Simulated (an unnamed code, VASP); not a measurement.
Ir in VASP and in the unnamed code

File INCAR:

```
  PREC = Accurate
  ENCUT = 500
  EDIFF = 1E-7
  ISMEAR = 0
  SIGMA = 0.1
  LREAL = F
  LASPH = T
  NELM = 120
  ALGO = Normal
  ISIF = 3
  LWAVE = F
  LCHARG = F
  IBRION = 2
  NSW = 100
  EDIFFG = -0.002
  GGA_COMPAT = F
  NELMIN = 4
```

Contents of KPOINTS:

```
Automatic mesh
0
Gamma
  16 16 16
```

POSCAR

```
Ir
1.0
   -1.5254903019      1.5254903019      1.5254903019
    1.5254903019     -1.5254903019      1.5254903019
    1.5254903019      1.5254903019     -1.5254903019
Ir
1
Direct
    0.0000000000      0.0000000000      0.0000000000
```

Input for the unnamed code:

```yaml
crystal:
  lattice:
    - [-1.5254903019, 1.5254903019, 1.5254903019]
    - [1.5254903019, -1.5254903019, 1.5254903019]
    - [1.5254903019, 1.5254903019, -1.5254903019]
  atoms:
    - { symbol: Ir, position: [0.0, 0.0, 0.0] }
basis:
  ecutwfc: 420
kpoints:
  mp_grid: { grid: [16, 16, 16] }
hamiltonian:
  xc: lda
  pseudopotentials: { kind: paw, paw: { folder: soft_1 } }
scf:
  occupations: { method: gaussian, width: 0.1 }
output:
  forces: true
  stress: true
  eigenvalues: true
  write_density: true
  write_potential: true
  elf: true
  volumetric_format: npy
relax:
  adjacent_minimum: "off"
  f_tol: 0.002
  max_steps: 80
  cell: { stress_tol: 0.02 }
```

Alike in both runs: task relaxation of cell and atoms; functional LDA; k mesh 16 × 16 × 16; occupations gaussian, width 0.1 eV; no spin polarisation.

|  | VASP | unnamed code |
| --- | --- | --- |
| version | VASP 6.6.1 | unnamed code |
| potentials or method | VASP PAW LDA potentials, release 64 (Ir), cutoff 500 eV | scalar-relativistic, plane waves, PAW |
| valence electrons in the cell | 9 | 17 |

VASP gave:

| Item | Value |
| --- | --- |
| gap on the k mesh at the Fermi level, each at its own relaxed structure (eV) | none |
| relaxed volume (Å³/atom) | 14.41 |
| relaxed cell length with the largest relative difference (Å) | 2.655 |

Task: What did the unnamed code give for the same quantities?

Result: gap on the k mesh at the Fermi level, each at its own relaxed structure (eV): none; relaxed volume (Å³/atom): 14.32; relaxed cell length with the largest relative difference (Å): 2.650.

LDA's correlation is that of Perdew and Zunger in VASP and of Perdew and Wang (1992) in the unnamed code. A gap of «none» marks a metal or a gap that the smearing closes. VASP's potentials hold 9 valence electrons a cell and the unnamed code's 17, so a difference there can come from the potentials and not from the codes.

Spin-orbit coupling is off throughout.

How long it took:

|  | VASP | unnamed code |
| --- | --- | --- |
| wall time | not given | 23 s |
| run on | 1 core | 2 threads |
| processor | AMD EPYC 9R45 (Zen 5) | Intel Xeon at 2.6 GHz (Ice Lake) |
| launch command | `mpirun -np 1 vasp_std > vasp.out` | `dft run input.yaml --threads 2 --pin off --max-ram 6144MiB --backend cpu --events-out ev --progress --plain --runs-dir out` |

Each run was timed once on a host shared with other jobs, which can slow it. The unnamed code's time covers its whole relaxation, of 5 steps. The unnamed code was a development build.
